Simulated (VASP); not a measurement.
## Nb: single point with PBE

Crystal: Nb.

```
Nb
1.0
     2.86838    0.00000    0.00000
    -1.43419    2.48409    0.00000
     0.00000    0.00000    5.23944
Nb
2
Direct
  0.33333 0.66667 0.25000
  0.66667 0.33333 0.75000
```

This isn't the form of Nb at room conditions, which is bcc.

```yaml
Program: VASP 6.6.1
Task: single point
Functional: PBE
Potentials_or_basis: VASP PAW PBE potentials, release 64 (Nb_sv)
Cutoff: 500 eV
k_mesh: 16 × 16 × 9
Occupations: fermi-dirac, width 0.05 eV
Spin: no spin polarisation
Dipole_correction: no
Further_INCAR_settings: ALGO = Normal; EDIFF = 1e-06; NBANDS = 20
```

The pressure is -0.3 GPa. The band gap on the k mesh is zero (bands 13 and 14 overlap by 2.38 eV).

Levels at points of the mesh, in eV from the Fermi level:
```
           k point  band 10  band 11  band 12  band 13  band 14  band 15  band 16  band 17
(0.00, 0.00, 0.00)    -3.90    -0.97     0.32     0.32     0.42     0.76     0.76     2.56
(0.50, 0.00, 0.00)    -3.29    -3.24    -0.53     0.26     0.37     0.73     4.42     5.46
```

Wall time 100 s on 1 thread of Intel Xeon 8481C (shared host), peak memory 0.21 GiB.
